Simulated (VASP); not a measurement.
Wanted: the native input for a VASP 6.6.1 run.

* Task: single point
* Functional: LDA
* Potentials or basis: VASP PAW LDA potentials, release 64 (Mg, S)
* Cutoff: 600 eV
* k mesh: 6 × 6 × 6
* Occupations: gaussian, width 0.01 eV
* Spin: no spin polarisation
* Dipole correction: no
* Further INCAR settings: ALGO = Normal; EDIFF = 1e-06; NBANDS = 11

The structure of MgS lies in POSCAR:

```
MgS
1.0
   -0.0342359094      2.7906628257      2.7906628257
    2.7906628257     -0.0342359094      2.7906628257
    2.7906628257      2.7906628257     -0.0342359094
Mg S
1 1
Direct
   -0.0012142761     -0.0012142761     -0.0012142761
    0.2512142761      0.2512142761      0.2512142761
```

The input as run:

INCAR

```
PREC = Accurate
ENCUT = 600
EDIFF = 1E-6
ISMEAR = 0
SIGMA = 0.01
LREAL = F
LASPH = T
NELM = 120
ALGO = Normal
ISIF = 2
LWAVE = F
LCHARG = F
NBANDS = 11
GGA_COMPAT = F
```

KPOINTS

```
regular mesh
0
Gamma
  6 6 6
```

Potentials or basis: VASP PAW LDA potentials, release 64 (Mg, S).

Command:

```sh
$ cat potpaw_LDA.64/Mg/POTCAR potpaw_LDA.64/S/POTCAR > POTCAR
$ mpirun -np 1 vasp_std > vasp.out
```

Results of the run:

* Pressure: -1.0 GPa
* Band gap on the k mesh: 3.24 eV

Run time: 13 s on 1 thread of Intel Xeon 8481C, on a shared host, peak memory 0.16 GiB.
